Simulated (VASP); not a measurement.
# Sc (I4/mmm) in VASP: a series of runs

The runs below take Sc through single point, with r2SCAN.

All numbers are computed with VASP 6.6.1; they aren't measurements. Logs are shortened: lines on timing, memory, paths and dates and some standing lists are left out, and cuts for length are marked.

## Step 1: The cell of the first run

Symmetry: I4/mmm, No. 139, tetragonal system. The conventional cell has a = 3.339 Å, b = 3.339 Å, c = 4.178 Å, α = 90.00°, β = 90.00°, γ = 90.00°. Within 4.2 Å of Sc (site symmetry 4/mmm) lie 14 Sc at 3.15 to 4.18 Å.

## Step 2: Single point, r2SCAN (strain +0.040 along x and y, -0.080 along z)

File POSCAR:

```
Sc
1.0
    0.0000000000      2.3613200000      2.0888600000
    2.3613200000      0.0000000000      2.0888600000
    2.3613200000      2.3613200000      0.0000000000
Sc
1
Direct
    0.0000000000      0.0000000000      0.0000000000
```

File INCAR.step1:

```
SYSTEM = Sc
PREC     = Accurate       ! precision mode
ENCUT    = 520            ! plane-wave cutoff, eV
ISMEAR   = 0              ! smearing method
SIGMA    = 0.15           ! smearing width, eV
LREAL    = .FALSE.        ! projectors in reciprocal space
LASPH    = .TRUE.         ! aspherical terms in the spheres
NELM     = 60             ! most SCF steps
NBANDS   = 12             ! bands
GGA      = PE             ! functional
ALGO     = Normal         ! electronic algorithm
EDIFF    = 1E-4           ! SCF threshold, eV
LWAVE    = .TRUE.         ! write WAVECAR
LCHARG   = .FALSE.        ! write CHGCAR
```

File INCAR.step2:

```
SYSTEM = Sc
PREC     = Accurate       ! precision mode
ENCUT    = 520            ! plane-wave cutoff, eV
EDIFF    = 1E-7           ! SCF threshold, eV
ISMEAR   = 0              ! smearing method
SIGMA    = 0.15           ! smearing width, eV
LREAL    = .FALSE.        ! projectors in reciprocal space
LASPH    = .TRUE.         ! aspherical terms in the spheres
NELM     = 60             ! most SCF steps
ALGO     = Normal         ! electronic algorithm
ISIF     = 2              ! what is computed and relaxed
LWAVE    = .FALSE.        ! write WAVECAR
LCHARG   = .FALSE.        ! write CHGCAR
METAGGA  = R2SCAN         ! meta-GGA
LMIXTAU  = .TRUE.       
NBANDS   = 12             ! bands
ISTART   = 1
```

File KPOINTS:

```
Automatic mesh
0
G
  18 18 18
  0 0 0
```

Potentials or basis: VASP PAW PBE potentials, release 64 (Sc_sv).

Command:

```
cat potpaw_PBE.64/Sc_sv/POTCAR > POTCAR
cp INCAR.step1 INCAR
mpirun -np 1 vasp_std > vasp.out
cp INCAR.step2 INCAR
mpirun -np 1 vasp_std > vasp.out
```

OUTCAR:

```text
SYSTEM = Sc
   PREC = Accurate
   ENCUT = 520
   EDIFF = 1E-7
   ISMEAR = 0
   LREAL = .FALSE.
   LASPH = .TRUE.
   NELM = 60
   ISIF = 2
   METAGGA = R2SCAN
   ISTART = 1

 ion  position               nearest neighbor table
   1  0.000  0.000  0.000-

  LATTYP: Found a body centered tetragonal cell.
 ALAT       =     3.3394107691
 C/A-ratio  =     1.2510350744

  Lattice vectors:

 A1 = (   0.0000000000,  -2.3613200000,  -2.0888600000)
 A2 = (   0.0000000000,   2.3613200000,  -2.0888600000)
 A3 = (   2.3613200000,   0.0000000000,   2.0888600000)

Analysis of symmetry for initial positions (statically):
=====================================================================
 Subroutine PRICEL returns:
 Original cell was already a primitive cell.

 Routine SETGRP: Setting up the symmetry group for a
 body centered tetragonal supercell.

 Subroutine GETGRP returns: Found 16 space group operations
 (whereof 16 operations were pure point group operations)
 out of a pool of 16 trial point group operations.

The static configuration has the point symmetry D_4h.

Analysis of symmetry for dynamics (positions and initial velocities):
=====================================================================
 Subroutine PRICEL returns:
 Original cell was already a primitive cell.

 Routine SETGRP: Setting up the symmetry group for a
 body centered tetragonal supercell.

 Subroutine GETGRP returns: Found 16 space group operations
 (whereof 16 operations were pure point group operations)
 out of a pool of 16 trial point group operations.

The dynamic configuration has the point symmetry D_4h.

 Subroutine INISYM returns: Found 16 space group operations
 (whereof 16 operations are pure point group operations),
 and found     1 'primitive' translations

----------------------------------------------------------------------------------------

                                     Primitive cell

  volume of cell :      23.2943

  direct lattice vectors                    reciprocal lattice vectors
     0.000000000  2.361320000  2.088860000    -0.211745973  0.211745973  0.239365012
     2.361320000  0.000000000  2.088860000     0.211745973 -0.211745973  0.239365012
     2.361320000  2.361320000  0.000000000     0.211745973  0.211745973 -0.239365012

  length of vectors
     3.152644643  3.152644643  3.339410769     0.383364478  0.383364478  0.383364478

  position of ions in fractional coordinates (direct lattice)
     0.000000000  0.000000000  0.000000000

  ion indices of the primitive-cell ions
   primitive index   ion index
                 1           1

[... 83 lines left out ...]
   NUPDOWN=      -1.0000    fix difference up-down
   EMIN   =  10.00;   EMAX   =-10.00  energy-range for DOS
   EFERMI =   0.00;   METHOD = LEGACY
   ISMEAR =     0;   SIGMA  =   0.15  broadening in eV -4-tet -1-fermi 0-gaus
   EFERMI_NEDOS =   21; number of points for ismear=-14 and -15
   IALGO  =     38    algorithm
   IMIX   =      4    mixing-type and parameters
     AMIX     =   0.40;   BMIX     =  1.00
     AMIX_MAG =   1.60;   BMIX_MAG =  1.00
  volume/ion in A,a.u.               =      23.29       157.20
  Fermi-wavevector in a.u.,A,eV,Ry     =   1.274841  2.409100 22.112458  1.625220
  Thomas-Fermi vector in A             =   2.407587
   LORBIT       =      0    0 simple, 1 ext, 2 COOP (PROOUT), +10 PAW based schemes
   METAGGA = R2SCAN    functional components
   LHFCALC =     F    Hartree Fock is set to
   AEXX    =    0.0000 exact exchange contribution
   IVDW    =     0    specifies the selected vdW correction
   LEPSILON=     F    determine dielectric tensor
   LRPA    =     F    only Hartree local field effects (RPA)
 non-spin polarized calculation
 Gauss-broadening in eV      SIGMA  =   0.15
  energy-cutoff  :      520.00
  volume of cell :       23.29
 maximum number of plane-waves:       644
   NGX = 11   NGY = 11   NGZ = 13

 number of electron      11.0000000 magnetization

 Free energy of the ion-electron system (eV)
  ---------------------------------------------------
  ext. energy  EPLUGINS =         0.00000000
  ---------------------------------------------------
  free energy    TOTEN  =       -11.27380605 eV

  energy without entropy =      -11.25229743  energy(sigma->0) =      -11.26305174

 E-fermi :   4.1434     XC(G=0): -10.8505

 val. band max:        4.1432163676   @ k =  -0.3333   0.0000   0.2222
 cond. band min:       4.1438583691   @ k =   0.4444   0.1111   0.3333
 fundamental gap:      0.0006420015
 Fermi energy:         4.1434266851

 k-point     1 :       0.0000    0.0000    0.0000
  band No.  band energies     occupation
      1     -47.2849      2.00000
      2     -24.6949      2.00000
      3     -24.6770      2.00000
      4     -24.6770      2.00000
      5      -1.5388      2.00000
      6       5.8336      0.00000
      7       5.8336      0.00000
      8       6.5300      0.00000
      9       7.0639      0.00000
     10       7.8692      0.00000
     11      17.6262      0.00000
     12      20.5488      0.00000
[... 331 lines left out ...]
 k-point    24 :      -0.2222    0.0556    0.0000
  band No.  band energies     occupation
      1     -47.2473      2.00000
      2     -24.9108      2.00000
      3     -24.7203      2.00000
      4     -24.7201      2.00000
      5      -0.0333      2.00000
      6       5.1024      0.00000
      7       5.9621      0.00000
      8       6.5245      0.00000
      9       7.1836      0.00000
     10       7.8398      0.00000
     11      16.0353      0.00000
     12      18.2845      0.00000

 [... further k-points ...]

------------------------ aborting loop because EDIFF is reached ----------------------------------------

  FORCE on cell =-STRESS in cart. coord.  units (eV):
  Direction    XX          YY          ZZ          XY          YZ          ZX
  --------------------------------------------------------------------------------------
  -------------------------------------------------------------------------------------
  Total        0.6007546      0.6007546      0.7687978      0.0000000      0.0000000      0.0000000
  in kB       41.3198403     41.3198403     52.8778357      0.0000000      0.0000000      0.0000000
  external PRESSURE =      45.1725054 kB  Pullay stress =       0.0000000 kB

 VOLUME and BASIS-vectors are now :
 -----------------------------------------------------------------------------
  energy-cutoff  :      520.00
  volume of cell :       23.29
      direct lattice vectors                 reciprocal lattice vectors
     0.000000000  2.361320000  2.088860000    -0.211745973  0.211745973  0.239365012
     2.361320000  0.000000000  2.088860000     0.211745973 -0.211745973  0.239365012
     2.361320000  2.361320000  0.000000000     0.211745973  0.211745973 -0.239365012

 POSITION                                       TOTAL-FORCE (eV/Angst)
 -----------------------------------------------------------------------------------
      0.00000      0.00000      0.00000         0.000000     -0.000000      0.000000
 -----------------------------------------------------------------------------------
    total drift:                               -0.000000     -0.000000      0.000000

  FREE ENERGIE OF THE ION-ELECTRON SYSTEM (eV)
  ---------------------------------------------------
  free  energy   TOTEN  =       -11.2738060530 eV

  energy  without entropy=      -11.2522974342  energy(sigma->0) =      -11.26305174
```

OUTCAR.step1:

```text
SYSTEM = Sc
   PREC = Accurate
   ENCUT = 520
   ISMEAR = 0
   LREAL = .FALSE.
   LASPH = .TRUE.
   NELM = 60
[... 577 lines left out ...]
 -----------------------------------------------------------------------------------
      0.00000      0.00000      0.00000        -0.000000      0.000000      0.000000
 -----------------------------------------------------------------------------------
    total drift:                               -0.000000     -0.000000      0.000000

  FREE ENERGIE OF THE ION-ELECTRON SYSTEM (eV)
  ---------------------------------------------------
  free  energy   TOTEN  =        -6.1810622086 eV

  energy  without entropy=       -6.1593996018  energy(sigma->0) =       -6.17023091
```

Run time: 5.9 min. Hardware: 1 thread of Intel Xeon Platinum 8488C (Sapphire Rapids), shared host; peak memory 0.25 GiB.

Results:

* Free energy: -11.2738 eV
* Pressure: 4.5 GPa
* Band gap on the k mesh: zero (an odd number of electrons rules out a gap without spin polarisation)

Stress tensor (GPa, compression positive):
```
4.13 0.00 0.00
0.00 4.13 0.00
0.00 0.00 5.29
```

Levels at points of the mesh, in eV from the Fermi level:
```
           k point  band 3  band 4  band 5  band 6  band 7  band 8
(0.00, 0.00, 0.00)  -28.82  -28.82   -5.68    1.69    1.69    2.39
(0.50, 0.00, 0.00)  -28.92  -28.86   -1.91    0.19    1.26    2.25
(0.50, 0.50, 0.00)  -29.06  -29.06   -1.66   -0.98    3.58    4.42
(0.50, 0.00, 0.50)  -29.03  -28.91   -1.77   -0.44    1.44    4.26
```

Caveat: the cell differs from its parent crystal (strain +0.040 along x and y, -0.080 along z); the cell stands under pressure; the PAW data sets were made with another functional, which shifts forces and pressure a little.

## Step 3: Single point, r2SCAN (strain -0.040 along x and y, +0.080 along z)

File POSCAR:

```
Sc
1.0
    0.0000000000      2.1796800000      2.4521400000
    2.1796800000      0.0000000000      2.4521400000
    2.1796800000      2.1796800000      0.0000000000
Sc
1
Direct
    0.0000000000      0.0000000000      0.0000000000
```

File INCAR.step1:

```
SYSTEM = Sc
PREC = Accurate
ENCUT = 520
ISMEAR = 0
SIGMA = 0.15
LREAL = .FALSE.
LASPH = .TRUE.
NELM = 80
NBANDS = 12
GGA = PE
ALGO = Normal
EDIFF = 1E-4
LWAVE = .TRUE.
LCHARG = .FALSE.
```

File INCAR.step2:

```
SYSTEM = Sc
PREC = Accurate
ENCUT = 520
EDIFF = 1E-7
ISMEAR = 0
SIGMA = 0.15
LREAL = .FALSE.
LASPH = .TRUE.
NELM = 80
ALGO = Normal
ISIF = 2
LWAVE = .FALSE.
LCHARG = .FALSE.
METAGGA = R2SCAN
LMIXTAU = .TRUE.
NBANDS = 12
ISTART = 1
```

KPOINTS is that of step 2.

Potentials or basis: VASP PAW PBE potentials, release 64 (Sc_sv).

Command:

```
cat potpaw_PBE.64/Sc_sv/POTCAR > POTCAR
cp INCAR.step1 INCAR
mpirun -np 1 vasp_std > vasp.out
cp INCAR.step2 INCAR
mpirun -np 1 vasp_std > vasp.out
```

It took 5 min on 1 thread of Intel Xeon Platinum 8488C (Sapphire Rapids), shared host; peak memory 0.24 GiB.

The run converged. Its results:

```yaml
Free_energy: -11.2715 eV
Pressure: 4.3 GPa
Band_gap_on_the_k_mesh: zero (an odd number of electrons rules out a gap without spin polarisation)
```

Stress tensor (GPa, compression positive):
```
5.03 0.00 0.00
0.00 5.03 0.00
0.00 0.00 2.92
```

Levels at points of the mesh, in eV from the Fermi level:
| k point | band 3 | band 4 | band 5 | band 6 | band 7 | band 8 |
| --- | --- | --- | --- | --- | --- | --- |
| (0.00, 0.00, 0.00) | -28.83 | -28.79 | -5.66 | 1.37 | 2.19 | 2.19 |
| (0.50, 0.00, 0.00) | -28.89 | -28.86 | -1.89 | 0.20 | 1.34 | 2.16 |
| (0.50, 0.50, 0.00) | -28.95 | -28.95 | -1.78 | -0.44 | 0.90 | 4.43 |
| (0.50, 0.00, 0.50) | -29.11 | -28.93 | -1.71 | -0.72 | 2.79 | 4.26 |

Caveat: the cell differs from its parent crystal (strain -0.040 along x and y, +0.080 along z); the cell stands under pressure; the PAW data sets were made with another functional, which shifts forces and pressure a little.
